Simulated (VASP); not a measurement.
## PdSeO: single point with r2SCAN

PdSeO, a slab with vacuum:

```xyz
3
Lattice="3.1713 0.0000 0.0000 -1.5856 2.7464 0.0000 0.0000 0.0000 29.7665" Properties=species:S:1:pos:R:3 pbc="T T T"
Pd    0.0000    1.8309    9.2302
O     1.5856    0.9155   10.3095
Se    1.5856    0.9155    7.4603
```

```json
{
 "Program": "VASP 6.6.1",
 "Task": "single point",
 "Functional": "r2SCAN",
 "Potentials or basis": "VASP PAW PBE potentials, release 64 (Pd, O, Se)",
 "Cutoff": "520 eV",
 "k mesh": "12 × 12 × 1",
 "Occupations": "fermi-dirac, width 0.02 eV",
 "Spin": "no spin polarisation",
 "Dipole correction": "yes",
 "Further INCAR settings": "ALGO = Normal; EDIFF = 1e-07; NBANDS = 18"
}
```

- Largest force: 0.025 eV/Å
- Band gap on the k mesh: zero (bands 11 and 12 overlap by 0.28 eV)

Forces on the atoms (eV/Å):
```
Pd   0.000  0.000  0.001
O    0.000  0.000  0.024
Se   0.000  0.000 -0.025
```

Levels at points of the mesh, in eV from the Fermi level:
```csv
k point,band 7,band 8,band 9,band 10,band 11,band 12,band 13,band 14,band 15,band 16
"(0.00, 0.00, 0.00)",-3.67,-3.67,-0.99,0.21,0.21,1.79,1.79,4.11,5.01,5.43
"(0.50, 0.00, 0.00)",-3.46,-2.98,-2.27,-1.39,-1.16,0.46,1.23,5.35,7.19,8.97
```

Wall time 5.1 min on 1 thread of Intel(R) Xeon(R) Platinum 8488C (Sapphire Rapids), with other jobs on the host, peak memory 0.45 GiB.

Caveat: the PAW data sets were made with another functional, which shifts forces and pressure a little.
